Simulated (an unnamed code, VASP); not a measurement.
**One calculation of Al2Cu, two programs**

```
CELL_PARAMETERS angstrom
-3.02615 3.02615 2.46570
3.02615 -3.02615 2.46570
3.02615 3.02615 -2.46570
ATOMIC_POSITIONS crystal
Al 0.15872 0.65872 0.81744
Al 0.65872 0.84128 0.50000
Al 0.84128 0.34128 0.18256
Al 0.34128 0.15872 0.50000
Cu 0.75000 0.75000 0.00000
Cu 0.25000 0.25000 0.00000
```

Alike in both runs: task single point; functional PBE; k mesh 10 × 10 × 10; occupations gaussian, width 0.15 eV; no spin polarisation.

```csv
,VASP,unnamed code
version,VASP 6.6.1,unnamed code
potentials or method,"VASP PAW PBE potentials, release 64 (Al, Cu)","scalar-relativistic, plane waves, PAW"
plane-wave cutoff (eV),520,520
valence electrons in the cell,34,50
```

```tsv
	VASP	unnamed code	unnamed code less VASP
gap on the k mesh at the Fermi level (eV)	none	none	-
pressure (GPa)	-0.8	-0.9	-0.16
traceless stress, the component that is largest in VASP (GPa)	-0.81	-0.84	-0.028
rms of the force components (eV/Å)	0.010	0.012	+0.0015
```

Atom by atom the forces differ by 0.001 eV/Å (rms over components). A gap of «none» marks a metal or a gap that the smearing closes. The functional is the same, so the differences come from potentials, cutoffs and numerics. VASP's potentials hold 34 valence electrons a cell and the unnamed code's 50, so a difference there can come from the potentials and not from the codes.

Run times:

- unnamed code: 3.6 s of wall time on 4 threads of an Intel Xeon 6975P-C (Granite Rapids), started by `dft run input.yaml --threads 4 --pin off --max-ram 8192MiB --backend cpu --events-out ev --progress --plain --runs-dir out`.

Each run was timed once on a host shared with other jobs, which can slow it. A run may also have computed things that aren't shown. The unnamed code was a development build.
